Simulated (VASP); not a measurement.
Input of a VASP 6.6.1 run:

The input INCAR:

```
SYSTEM = In3H2
  PREC = Accurate
  ENCUT = 520
  EDIFF = 1E-6
  ISMEAR = 0
  SIGMA = 0.1
  LREAL = .False.
  LASPH = .True.
  NELM = 100
  ALGO = Normal
  ISIF = 2
  LWAVE = .False.
  LCHARG = .False.
  GGA = PE
  NBANDS = 28
```

Contents of KPOINTS:

```
Automatic mesh
0
Gamma
  6 6 4
  0 0 0
```

POSCAR

```
In3H2
1.0
    3.9480340672      0.0000000000      0.0000000000
   -1.9740170336      3.4190977972      0.0000000000
    0.0000000000      0.0000000000      6.1424997036
In H
3 2
Direct
    0.0000000000      0.0000000000      0.0000000000
    0.3333333333      0.6666666667      0.6450000000
    0.6666666667      0.3333333333      0.3550000000
    0.3333333333      0.6666666667      0.2450000000
    0.6666666667      0.3333333333      0.7550000000
```

Potentials or basis: VASP PAW PBE potentials, release 64 (In_d, H).

The run is started by

```console
$ cat potpaw_PBE.64/In_d/POTCAR potpaw_PBE.64/H/POTCAR > POTCAR
$ mpirun -np 1 vasp_std > vasp.out
```

(1) Estimate the pressure.

(2) Estimate the band gap on the k mesh.

Answers

(1) 6.8 GPa.

(2) zero (an odd number of electrons rules out a gap without spin polarisation).

Caveat: the stress differs along the axes, from 5 to 11 GPa; spin-orbit coupling is left out, which moves the levels of the heavy elements; forces of over 1 eV/Å act on the atoms, so gaps and moduli don't describe the material at rest.

Time and hardware: the PBE single point behind this (5 atoms in its input) took 40 s of wall time on one MPI rank of Intel Xeon Platinum 8488C (Sapphire Rapids). The host was shared with other jobs, which can slow a run.
